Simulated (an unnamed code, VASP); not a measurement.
Os: VASP beside the unnamed code

```xyz
4
Lattice="2.7870 0.0000 0.0000 -1.3935 2.4136 0.0000 0.0000 0.0000 8.9885" Properties=species:S:1:pos:R:3 pbc="T T T"
Os    0.0000    0.0000    0.0000
Os    0.0000    0.0000    4.4943
Os    0.0000    1.6091    6.7414
Os    1.3935    0.8045    2.2471
```

Alike in both runs: task single point; functional r2SCAN; k mesh 9 × 9 × 2; occupations gaussian, width 0.1 eV; no spin polarisation.

```csv
,VASP,unnamed code
version,VASP 6.6.1,unnamed code
potentials or method,"VASP PAW PBE potentials, release 64 (Os)","scalar-relativistic, plane waves, PAW"
plane-wave cutoff (eV),520,500
valence electrons in the cell,32,64
```

```tsv
	VASP	unnamed code	unnamed code less VASP
gap on the k mesh at the Fermi level (eV)	none	none	-
pressure (GPa)	-25.7	-26.0	-0.32
traceless stress, the component that is largest in VASP (GPa)	0.75	0.72	-0.026
```

VASP's potentials were made for PBE, not for r2SCAN. A gap of «none» marks a metal or a gap that the smearing closes. The functional is the same, so the differences come from potentials, cutoffs and numerics. VASP's potentials hold 32 valence electrons a cell and the unnamed code's 64, so a difference there can come from the potentials and not from the codes.

Neither program's run includes spin-orbit coupling.
